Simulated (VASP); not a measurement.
TeWO, a slab with vacuum:

```
W O Te
1.0
     3.20669    0.00000    0.00000
    -1.60334    2.77707    0.00000
     0.00000    0.00000   30.17072
W O Te
1 1 1
Direct
  0.00000 0.00000 0.30966
  0.33333 0.66667 0.34169
  0.66667 0.33333 0.24355
```

Base run:

```yaml
Program: VASP 6.6.1
Functional: r2SCAN
Potentials_or_basis: VASP PAW PBE potentials, release 64 (W_sv, O, Te)
Cutoff: 520 eV
k_mesh: 12 × 12 × 1
Occupations: fermi-dirac, width 0.02 eV
Spin: no spin polarisation
```

Its results: band gap on the k mesh 0.06 eV; largest force 0.131 eV/Å.

Task: The run is repeated on the same cell with these changes: functional from r2SCAN to PBE. What comes out?

Result: Band gap on the k mesh 0.01 eV; largest force 0.443 eV/Å.

Caveats: spin-orbit coupling is left out, which moves the levels of the heavy elements; the PAW data sets were made with another functional, which shifts forces and pressure a little (at least some runs).

A k mesh can miss the band edges.

Wall-clock times with 3 atoms in the input: PBE single point, 88 s; r2SCAN single point, 4.3 min. They ran on one MPI rank of Intel Xeon 6975P-C (Granite Rapids). The times give a sense of scale, and aren't a controlled comparison. The hosts were shared with other jobs, which can slow a run.
